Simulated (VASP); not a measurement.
Crystal: Ge2Sb2Te5.

```xyz
9
Lattice="4.2941 0.0000 0.0000 -2.1470 3.7188 0.0000 0.0000 0.0000 17.1013" Properties=species:S:1:pos:R:3 pbc="T T T"
Te    2.1470    1.2396    7.1807
Te    0.0000    2.4792    9.9206
Te    0.0000    2.4792    3.4466
Te    2.1470    1.2396   13.6547
Te    0.0000    0.0000    0.0000
Sb    0.0000    0.0000    5.4736
Sb    0.0000    0.0000   11.6278
Ge    2.1470    1.2396    1.7596
Ge    0.0000    2.4792   15.3417
```

```yaml
Program: VASP 6.6.1
Task: relaxation of cell and atoms
Functional: revPBE
Dispersion: D4
Potentials_or_basis: VASP PAW PBE potentials, release 64 (Te, Sb, Ge_d)
Cutoff: 600 eV
k_mesh: 7 × 7 × 2
Occupations: fermi-dirac, width 0.05 eV
Spin: no spin polarisation
```

At the start: pressure -1.8 GPa; volume 30.34 Å³/atom.

Where does the relaxation end?

Over 15 steps the energy falls by 13.6 meV/atom and the volume is 28.59 Å³/atom (-5.8 %); space group P-3m1 (No. 164, to 0.1 Å) before and after.

The path:
| step | energy change (eV) | largest force (eV/Å) | pressure (GPa) | volume (Å³) |
| --- | --- | --- | --- | --- |
| 1 | 0.0000 | 0.1697 | -1.76 | 273.09 |
| 2 | -0.0994 | 0.2768 | -0.14 | 260.10 |
| 3 | -0.0997 | 0.2905 | -0.03 | 259.58 |
| 4 | -0.1112 | 0.1678 | 0.05 | 258.31 |
| 5 | -0.1150 | 0.1401 | 0.15 | 257.22 |
| 6 | -0.1151 | 0.1413 | 0.19 | 257.04 |
| 7 | -0.1186 | 0.0847 | -0.14 | 258.18 |
| 8 | -0.1188 | 0.0787 | -0.28 | 258.58 |
| 9 | -0.1210 | 0.0469 | -0.15 | 258.05 |
| 10 | -0.1218 | 0.0332 | -0.04 | 257.46 |
| 11 | -0.1218 | 0.0345 | -0.05 | 257.49 |
| 12 | -0.1220 | 0.0245 | 0.03 | 257.25 |
| 13 | -0.1220 | 0.0226 | 0.03 | 257.21 |
| 14 | -0.1220 | 0.0201 | 0.05 | 257.13 |
| 15 | -0.1221 | 0.0092 | -0.02 | 257.27 |

Final structure:
```
Te Sb Ge
1.0
     4.20907    0.00000    0.00000
    -2.10454    3.64517    0.00000
     0.00000    0.00000   16.76843
Te Sb Ge
5 2 2
Direct
  0.66667 0.33333 0.42223
  0.33333 0.66667 0.57777
  0.33333 0.66667 0.19985
  0.66667 0.33333 0.80015
  0.00000 0.00000 0.00000
  0.00000 0.00000 0.31881
  0.00000 0.00000 0.68119
  0.66667 0.33333 0.10118
  0.33333 0.66667 0.89882
```

Caveat: the PAW data sets were made with another functional, which shifts forces and pressure a little.

The revPBE+D4 cell relaxation behind this (9 atoms in its input) took 41 min of wall time on one MPI rank of AMD EPYC 7R13. Launch command: `mpirun -np 1 vasp_std > vasp.out`. The host was shared with other jobs.
